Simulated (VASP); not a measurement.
A run of VASP 6.6.1 is set up as follows.

File POSCAR:

```
Li2Se
1.0
    0.0000000000      2.9934588661      2.9934588661
    2.9934588661      0.0000000000      2.9934588661
    2.9934588661      2.9934588661      0.0000000000
Li Se
2 1
Direct
    0.2500000000      0.2500000000      0.2500000000
    0.7500000000      0.7500000000      0.7500000000
    0.0000000000      0.0000000000      0.0000000000
```

The input INCAR.step1:

```
SYSTEM = Li2Se
ALGO = Normal ; EDIFF = 1E-8
ENCUT = 500 ; GGA = PE
ISMEAR = 0 ; LASPH = .True.
LCHARG = .False. ; LREAL = .False.
LWAVE = .True. ; NELM = 100
PREC = Accurate ; SIGMA = 0.01
```

File INCAR.step2:

```
SYSTEM = Li2Se
ALGO = Exact ; EDIFF = 1E-8
ENCUT = 500 ; GGA = PE
ISMEAR = 0 ; ISTART = 1
LASPH = .True. ; LCHARG = .False.
LOPTICS = .True. ; LREAL = .False.
LWAVE = .True. ; NBANDS = 227
NELM = 1 ; PREC = Accurate
SIGMA = 0.01
```

File INCAR.step3:

```
SYSTEM = Li2Se
ALGO = EVGW0 ; EDIFF = 1E-8
ENCUT = 500 ; ENCUTGW = 150.0
GGA = PE ; ISMEAR = 0
ISTART = 1 ; LASPH = .True.
LCHARG = .False. ; LREAL = .False.
LWAVE = .False. ; NBANDS = 227
NBANDSGW = 12 ; NELMGW = 1
NOMEGA = 96 ; OMEGAMAX = 20
PREC = Accurate ; PRECFOCK = Fast
SIGMA = 0.01
```

Contents of KPOINTS:

```
k-points
0
Gamma
  4 4 4
  0 0 0
```

Potentials or basis: VASP PAW PBE potentials, release 64 (Li_GW, Se_GW).

The run is started by

```bash
$ cat potpaw_PBE.64/Li_GW/POTCAR potpaw_PBE.64/Se_GW/POTCAR > POTCAR
$ cp INCAR.step1 INCAR
$ mpirun -np 1 vasp_std > vasp.out
$ cp INCAR.step2 INCAR
$ mpirun -np 1 vasp_std > vasp.out
$ cp INCAR.step3 INCAR
$ mpirun -np 1 vasp_std > vasp.out
```

(1) What does it give for the quasiparticle gap?

(2) Estimate the least direct quasiparticle gap.

(3) Estimate the least direct gap of the starting levels on the mesh.

Answers

(1) 4.47 eV.

(2) 5.04 eV.

(3) 3.41 eV.

Caveat: the k points lie up to 0.45 Å⁻¹ apart; bands, screening cutoff and mesh are small and nothing is extrapolated, so the quasiparticle values aren't converged.

Cost: the VASP run behind this (3 atoms in its input) took 4 min of wall time on one MPI rank of Intel Xeon Platinum 8488C (Sapphire Rapids). The host was shared, so the time is rough.
